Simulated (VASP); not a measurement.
# BN (P1) in VASP: relaxation of cell and atoms with PBE+D3(BJ)

Aim: the relaxation of cell and atoms of BN with PBE+D3(BJ).

Program: VASP 6.6.1. These are calculated values, not measurements. Logs are shortened: lines on timing, memory, paths and dates and some standing lists are left out, and cuts for length are marked.

### Step 1. The cell of the first run

The typed cell holds 2 atoms: a = 2.508 Å, b = 2.508 Å, c = 3.274 Å, α = 101.11°, β = 101.11°, γ = 119.81°.

### Step 2. Relaxation of cell and atoms, PBE+D3(BJ)

INCAR

```
SYSTEM = BN
PREC     = Accurate       ! precision mode
ENCUT    = 1330           ! plane-wave cutoff, eV
EDIFF    = 1E-7           ! SCF threshold, eV
ISMEAR   = -1             ! smearing method
SIGMA    = 0.02           ! smearing width, eV
LREAL    = .FALSE.        ! projectors in reciprocal space
LASPH    = .TRUE.         ! aspherical terms in the spheres
NELM     = 120            ! most SCF steps
ALGO     = Normal         ! electronic algorithm
ISIF     = 3              ! what is computed and relaxed
LWAVE    = .FALSE.        ! write WAVECAR
LCHARG   = .FALSE.        ! write CHGCAR
GGA      = PE             ! functional
IVDW     = 12             ! dispersion correction
IBRION   = 2              ! ionic algorithm
NSW      = 80             ! ionic steps
EDIFFG   = -0.005         ! ionic threshold
GGA_COMPAT= .FALSE.      
NELMIN   = 4
```

KPOINTS

```
Automatic mesh
0
G
  12 12 8
  0 0 0
```

POSCAR

```
BN
1.0
    2.5080409239      0.0000000000      0.0000000000
   -1.2467107647      2.1762310413      0.0000000000
   -0.6306650796     -1.0881155206      3.0225400000
B N
1 1
Direct
    0.9796430000      0.9834990000      0.0018060000
    0.6685060000      0.3323850000      0.9849990000
```

Potentials or basis: VASP PAW PBE potentials, release 64 (B_h, N_h).

Command:

```bash
$ cat potpaw_PBE.64/B_h/POTCAR potpaw_PBE.64/N_h/POTCAR > POTCAR
$ mpirun -np 1 vasp_std > vasp.out
```

OUTCAR:

```text
SYSTEM = BN
   PREC = Accurate
   ENCUT = 1330
   EDIFF = 1E-7
   ISMEAR = -1
   LREAL = .FALSE.
   LASPH = .TRUE.
   NELM = 120
   ISIF = 3
   GGA = PE
   IVDW = 12
   IBRION = 2
   NSW = 80
   EDIFFG = -0.005
   NELMIN = 4
 IVDW          = 12

 ion  position               nearest neighbor table
   1  0.980  0.983  0.002-   2 1.40   2 1.43
   2  0.669  0.332  0.985-   1 1.40   1 1.43

  LATTYP: Found a face centered orthorhombic cell.
 ALAT       =     2.5153400000
 B/A-ratio  =     1.7253460765
 C/A-ratio  =     2.4032854405

  Lattice vectors:

 A1 = (  -1.8773758443,   1.0881155207,   3.0225400000)
 A2 = (   0.6306650796,   1.0881155207,   3.0225400000)
 A3 = (  -1.2467107647,   2.1762310413,   0.0000000000)

Analysis of symmetry for initial positions (statically):
=====================================================================
 Subroutine PRICEL returns:
 Original cell was already a primitive cell.

 Routine SETGRP: Setting up the symmetry group for a
 face centered orthorhombic supercell.

 Subroutine GETGRP returns: Found  1 space group operations
 (whereof  1 operations were pure point group operations)
 out of a pool of  8 trial point group operations.

The static configuration has the point symmetry C_1 .

Analysis of symmetry for dynamics (positions and initial velocities):
=====================================================================
 Subroutine PRICEL returns:
 Original cell was already a primitive cell.

 Routine SETGRP: Setting up the symmetry group for a
 face centered orthorhombic supercell.

 Subroutine GETGRP returns: Found  1 space group operations
 (whereof  1 operations were pure point group operations)
 out of a pool of  8 trial point group operations.

The dynamic configuration has the point symmetry C_1 .

 Subroutine INISYM returns: Found  1 space group operations
 (whereof  1 operations are pure point group operations),
 and found     1 'primitive' translations

----------------------------------------------------------------------------------------

                                     Primitive cell

  volume of cell :      16.4973

  direct lattice vectors                    reciprocal lattice vectors
     2.508040924  0.000000000  0.000000000     0.398717577  0.228415773  0.165423783
    -1.246710765  2.176231041  0.000000000     0.000000000  0.459510034  0.165423783
    -0.630665080 -1.088115521  3.022540000     0.000000000  0.000000000  0.330847565

  length of vectors
     2.508040924  2.508040924  3.273756540     0.488379462  0.488379462  0.330847565

  position of ions in fractional coordinates (direct lattice)
     0.979643000  0.983499000  0.001806000
     0.668506000  0.332385000  0.984999000

  ion indices of the primitive-cell ions
   primitive index   ion index
                 1           1
                 2           2

----------------------------------------------------------------------------------------

 KPOINTS: Automatic mesh

Automatic generation of k-mesh.
 Grid dimensions read from file:
 generate k-points for:   12   12    8

 Generating k-lattice:

  Cartesian coordinates                     Fractional coordinates (reciprocal lattice)
     0.033226465  0.019034648  0.013785315     0.083333333 -0.000000000  0.000000000
     0.000000000  0.038292503  0.013785315     0.000000000  0.083333333  0.000000000
     0.000000000  0.000000000  0.041355946     0.000000000  0.000000000  0.125000000

  Length of vectors
     0.040698289  0.040698289  0.041355946

  Shift w.r.t. Gamma in fractional coordinates (k-lattice)
     0.000000000  0.000000000  0.000000000

 -----------------------------------------------------------------------------
|                                                                             |
|           W    W    AA    RRRRR   N    N  II  N    N   GGGG   !!!           |
|           W    W   A  A   R    R  NN   N  II  NN   N  G    G  !!!           |
|           W    W  A    A  R    R  N N  N  II  N N  N  G       !!!           |
|           W WW W  AAAAAA  RRRRR   N  N N  II  N  N N  G  GGG   !            |
|           WW  WW  A    A  R   R   N   NN  II  N   NN  G    G                |
|           W    W  A    A  R    R  N    N  II  N    N   GGGG   !!!           |
|                                                                             |
|     Your reciprocal lattice and k-lattice belong to different lattice       |
|     classes:                                                                |
|                                                                             |
|        The reciprocal lattice is body-centered orthorhombic,                |
|        whereas your k-lattice is base-centered monoclinic.                  |
|                                                                             |
|     Results are often still useful ...                                      |
|                                                                             |
 -----------------------------------------------------------------------------

 WARNING: IBZKPT: internal override: KBLOWUP is changed to .FALSE.
      ... skipping the blow-up phase ...

 Subroutine IBZKPT returns following result:
 ===========================================

 Found    580 irreducible k-points:

 Following reciprocal coordinates:
            Coordinates               Weight
  0.000000  0.000000  0.000000      1.000000
  0.083333  0.000000  0.000000      2.000000
  0.166667  0.000000  0.000000      2.000000
  0.250000  0.000000  0.000000      2.000000
  0.333333  0.000000  0.000000      2.000000
  0.416667  0.000000  0.000000      2.000000
[... 16 lines left out ...]
  0.250000  0.166667 -0.000000      2.000000
  0.333333  0.166667  0.000000      2.000000
 [... further k-points ...]
   k-points           NKPTS =    580   k-points in BZ     NKDIM =    580   number of bands    NBANDS=      8
   number of dos      NEDOS =    301   number of ions     NIONS =      2
   total plane-waves  NPLWV =  36000
   dimension x,y,z NGX =    30 NGY =   30 NGZ =   40
   dimension x,y,z NGXF=    60 NGYF=   60 NGZF=   80
   ions per type =               1   1
   NGX,Y,Z   is equivalent  to a cutoff of  19.89, 19.89, 20.31 a.u.
   NGXF,Y,Z  is equivalent  to a cutoff of  39.77, 39.77, 40.63 a.u.
 SYSTEM =  BN
   PREC   = accura    normal or accurate (medium, high low for compatibility)
   ISTART =      0    job   : 0-new  1-cont  2-samecut
   ICHARG =      2    charge: 1-file 2-atom 10-const
   ISPIN  =      1    spin polarized calculation?
   LNONCOLLINEAR =      F non collinear calculations
   LSORBIT =      F    spin-orbit coupling
   LASPH  =      T    aspherical Exc in radial PAW
   ENCUT  = 1330.0 eV  97.75 Ry    9.89 a.u.   7.46  7.46  9.73*2*pi/ulx,y,z
   NELM   =    120;   NELMIN=  4; NELMDL= -5     # of ELM steps
   EDIFF  = 0.1E-06   stopping-criterion for ELM
   LREAL  =      F    real-space projection
   EDIFFG = -.5E-02   stopping-criterion for IOM
   NSW    =     80    number of steps for IOM
   IBRION =      2    ionic relax: 0-MD 1-quasi-New 2-CG
   NFREE  =      1    steps in history (QN), initial steepest desc. (CG)
   ISIF   =      3    stress and relaxation
   ISYM   =      2    0-nonsym 1-usesym 2-fastsym
   POTIM  = 0.5000    time-step for ionic-motion
   TEBEG  =    0.0;   TEEND  =   0.0 temperature during run
   PSTRESS=    0.0 pullay stress
   NELECT =       8.0000    total number of electrons
   NUPDOWN=      -1.0000    fix difference up-down
   EMIN   =  10.00;   EMAX   =-10.00  energy-range for DOS
   EFERMI =   0.00;   METHOD = LEGACY
   ISMEAR =    -1;   SIGMA  =   0.02  broadening in eV -4-tet -1-fermi 0-gaus
   EFERMI_NEDOS =   21; number of points for ismear=-14 and -15
   IALGO  =     38    algorithm
   IMIX   =      4    mixing-type and parameters
     AMIX     =   0.40;   BMIX     =  1.00
     AMIX_MAG =   1.60;   BMIX_MAG =  1.00
  volume/ion in A,a.u.               =       8.25        55.66
  Fermi-wavevector in a.u.,A,eV,Ry     =   1.286178  2.430523 22.507475  1.654253
  Thomas-Fermi vector in A             =   2.418268
   LORBIT       =      0    0 simple, 1 ext, 2 COOP (PROOUT), +10 PAW based schemes
   GGA     = PE    functional components
   LHFCALC =     F    Hartree Fock is set to
   AEXX    =    0.0000 exact exchange contribution
   IVDW    =    12    specifies the selected vdW correction
   LEPSILON=     F    determine dielectric tensor
   LRPA    =     F    only Hartree local field effects (RPA)
 conjugate gradient relaxation of ions
 non-spin polarized calculation
  energy-cutoff  :     1330.00
  volume of cell :       16.50
 maximum number of plane-waves:      1838
 NGX is ok and might be reduce to    30

--------------------------------------- Ionic step        1  -------------------------------------------

 number of electron       8.0000000 magnetization

 Free energy of the ion-electron system (eV)
  ---------------------------------------------------
  ext. energy  EPLUGINS =         0.00000000
  ---------------------------------------------------
  free energy    TOTEN  =       -17.43104218 eV

  energy without entropy =      -17.43104218  energy(sigma->0) =      -17.43104218

------------------------ aborting loop because EDIFF is reached ----------------------------------------

 Edisp (eV)   -0.31434

 E8    (eV) :    -0.0930
[... 105 lines left out ...]
  FREE ENERGIE OF THE ION-ELECTRON SYSTEM (eV)
  ---------------------------------------------------
  free  energy   TOTEN  =       -17.8466799727 eV

  energy  without entropy=      -17.8466799727  energy(sigma->0) =      -17.84667997

[... ionic steps 4 to 36 ...]

--------------------------------------- Ionic step       37  -------------------------------------------

 number of electron       8.0000000 magnetization

------------------------ aborting loop because EDIFF is reached ----------------------------------------
[... 75 lines left out ...]
--------------------------------------- Ionic step       39  -------------------------------------------

 number of electron       8.0000000 magnetization

 Free energy of the ion-electron system (eV)
  ---------------------------------------------------
  ext. energy  EPLUGINS =         0.00000000
  ---------------------------------------------------
  free energy    TOTEN  =       -17.59575429 eV

  energy without entropy =      -17.59575429  energy(sigma->0) =      -17.59575429

 E-fermi :   3.8987     XC(G=0): -10.1469

 val. band max:        3.5146898552   @ k =   0.3333   0.4167   0.1250
 cond. band min:       7.1325140280   @ k =   0.5000   0.5000   0.5000
 fundamental gap:      3.6178241728
 Fermi energy:         3.8987436111

 k-point     1 :       0.0000    0.0000    0.0000
  band No.  band energies     occupation
      1     -14.4156      2.00000
      2      -0.7145      2.00000
      3       2.0584      2.00000
      4       2.0627      2.00000
      5       8.6195      0.00000
      6      14.9626      0.00000
      7      15.0638      0.00000
      8      16.5245      0.00000
[... 243 lines left out ...]
 k-point    24 :       0.3333    0.1667    0.0000
  band No.  band energies     occupation
      1     -11.2837      2.00000
      2      -4.6679      2.00000
      3      -1.9111      2.00000
      4       2.2982      2.00000
      5       8.7988      0.00000
      6      14.8875      0.00000
      7      16.7359      0.00000
      8      19.3560      0.00000

 [... further k-points ...]

------------------------ aborting loop because EDIFF is reached ----------------------------------------

 Edisp (eV)   -0.28209

 E8    (eV) :    -0.0827
[... 25 lines left out ...]
  FREE ENERGIE OF THE ION-ELECTRON SYSTEM (eV)
  ---------------------------------------------------
  free  energy   TOTEN  =       -17.8778414712 eV

  energy  without entropy=      -17.8778414712  energy(sigma->0) =      -17.87784147

 reached required accuracy - stopping structural energy minimisation
```

It took 51 min on 1 thread of Intel Xeon Platinum 8488C (Sapphire Rapids), shared host; peak memory 0.45 GiB.

Results:

```
Free energy                           : -17.8778 eV
Relaxed volume                        : 9.02 Å³/atom
Relaxed cell                          : a = 2.504 Å, b = 2.504 Å, c = 3.549 Å, α = 100.11°, β = 100.24°, γ = 119.93°
Space group after relaxing (to 0.1 Å) : Fmm2 (No. 42)
Energy gained by relaxing             : 66.2 meV/atom
Ionic steps                           : 39
Pressure after relaxing               : 0.0 GPa
Largest force after relaxing          : 0.003 eV/Å
Band gap on the k mesh                : 3.62 eV (least direct gap 4.53 eV)
Dispersion energy per atom            : -0.141 eV
```

Forces on the atoms (eV/Å):
```
B    0.002  0.002 -0.002
N   -0.002 -0.002  0.002
```

Step by step:
```tsv
step	energy change (eV)	largest force (eV/Å)	pressure (GPa)	volume (Å³)
1	0.0000	2.7253	1.52	16.50
2	0.7994	10.0756	20.78	16.68
3	-0.1013	0.5745	-0.34	16.55
4	-0.1013	0.5716	-0.35	16.55
5	-0.1033	0.9961	4.43	16.52
6	-0.1126	0.4095	2.03	16.53
7	-0.1156	0.4379	2.29	16.71
8	-0.1181	0.1475	2.13	16.64
9	-0.1211	0.2819	0.25	16.89
10	-0.1211	0.2689	0.31	16.88
11	-0.1239	0.1850	-0.07	17.03
12	-0.1264	0.2898	-0.76	17.34
13	-0.1288	0.1895	-0.25	17.45
14	-0.1306	0.2778	0.93	17.69
15	-0.1306	0.2387	0.74	17.65
16	-0.1318	0.0929	0.72	17.77
17	-0.1320	0.1043	0.71	17.84
18	-0.1323	0.0481	0.12	17.91
19	-0.1323	0.0489	0.12	17.91
20	-0.1324	0.0215	0.01	17.93
21	-0.1324	0.0219	0.01	17.93
22	-0.1324	0.0126	0.03	17.93
23	-0.1324	0.0198	0.06	17.94
24	-0.1324	0.0117	0.08	17.95
25	-0.1324	0.0128	0.09	17.95
26	-0.1324	0.0121	0.06	17.96
27	-0.1324	0.0278	0.01	17.98
28	-0.1324	0.0244	0.01	17.98
29	-0.1324	0.0147	-0.01	18.00
30	-0.1325	0.0136	-0.03	18.02
31	-0.1325	0.0159	-0.03	18.02
32	-0.1325	0.0113	-0.02	18.03
33	-0.1325	0.0103	0.00	18.04
34	-0.1325	0.0110	0.01	18.04
35	-0.1325	0.0133	0.02	18.04
36	-0.1325	0.0116	0.01	18.04
37	-0.1325	0.0060	0.02	18.04
38	-0.1325	0.0064	0.03	18.05
39	-0.1325	0.0032	0.01	18.05
```

Final structure:
```
CELL_PARAMETERS angstrom
2.50445 -0.00263 -0.00145
-1.24726 2.17175 0.00175
-0.63042 -1.08343 3.32024
ATOMIC_POSITIONS crystal
B 0.99084 0.99118 0.99343
N 0.65731 0.32470 0.99338
```

Levels at points of the mesh, in eV from the valence-band top:
```tsv
k point	band 1	band 2	band 3	band 4	band 5	band 6	band 7	band 8
(0.00, 0.00, 0.00)	-17.93	-4.23	-1.46	-1.45	5.10	11.45	11.55	13.01
(0.50, 0.00, 0.00)	-14.71	-9.01	-4.24	-1.05	4.56	9.79	13.55	16.19
(0.00, 0.50, 0.00)	-14.71	-9.01	-4.24	-1.04	4.57	9.79	13.54	16.18
(0.50, 0.50, 0.00)	-14.77	-9.14	-4.24	-0.38	6.00	9.37	12.35	14.02
(0.00, 0.00, 0.50)	-17.64	-6.34	-1.49	-1.44	10.11	11.39	11.48	12.17
(0.50, 0.00, 0.50)	-14.71	-9.01	-4.24	-1.05	4.56	9.79	13.54	16.18
(0.00, 0.50, 0.50)	-14.71	-9.01	-4.24	-1.05	4.56	9.79	13.55	16.20
(0.50, 0.50, 0.50)	-14.61	-8.87	-4.30	-1.64	3.62	9.79	14.84	18.96
```

A k mesh can miss the band edges.
